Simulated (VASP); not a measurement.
Input of a VASP 6.6.1 run:

File POSCAR:

```
GaN
1.0
    4.5928821551      0.0496639867      0.1076063776
   -0.0496639867     -4.3919186584      0.0117939877
   -0.1076063776      0.0117939877     -4.3190997835
Ga N
4 4
Direct
    0.0133930769      0.4816930626      0.4993167219
    0.5003605116     -0.0240879832      0.5056317264
    0.4841332451      0.4932495469      0.0103906259
   -0.0081759827      0.0139441727     -0.0010082959
    0.7268220393      0.7657158745      0.7229521161
    0.2540441989      0.2664947245      0.7484897618
    0.2773872869      0.7563659850      0.2503335895
    0.7520356239      0.2466246169      0.2638937542
```

File INCAR.step1:

```
SYSTEM = GaN
PREC = Accurate
ENCUT = 520
ISMEAR = 0
SIGMA = 0.05
LREAL = .FALSE.
LASPH = .TRUE.
NELM = 60
NBANDS = 46
GGA = PE
ALGO = Normal
EDIFF = 1E-4
LWAVE = .TRUE.
LCHARG = .FALSE.
```

File INCAR.step2:

```
SYSTEM = GaN
PREC = Accurate
ENCUT = 520
EDIFF = 1E-7
ISMEAR = 0
SIGMA = 0.05
LREAL = .FALSE.
LASPH = .TRUE.
NELM = 60
ALGO = Normal
ISIF = 2
LWAVE = .FALSE.
LCHARG = .FALSE.
METAGGA = R2SCAN
LMIXTAU = .TRUE.
NBANDS = 46
ISTART = 1
```

The input KPOINTS:

```
Automatic mesh
0
G
  6 6 6
  0 0 0
```

Potentials or basis: VASP PAW PBE potentials, release 64 (Ga_d, N).

The run is started by

```sh
$ cat potpaw_PBE.64/Ga_d/POTCAR potpaw_PBE.64/N/POTCAR > POTCAR
$ cp INCAR.step1 INCAR
$ mpirun -np 1 vasp_std > vasp.out
$ cp INCAR.step2 INCAR
$ mpirun -np 1 vasp_std > vasp.out
```

What does it give for the largest force?

8.236 eV/Å.

Estimate the pressure.

19.2 GPa.

What does it give for the band gap on the k mesh?

2.18 eV.

Stress tensor (GPa, compression positive):
```
 14.51  -0.83 -21.66
 -0.83  19.19   1.87
-21.66   1.87  23.79
```

Caveat: the cell differs from its parent crystal (atoms moved at random and the cell strained at random); the cell stands under pressure; the PAW data sets were made with another functional, which shifts forces and pressure a little.

The r2SCAN single point behind this (8 atoms in its input) took 24 min of wall time on one MPI rank of Intel Xeon Platinum 8375C (Ice Lake). The host was shared with other jobs.
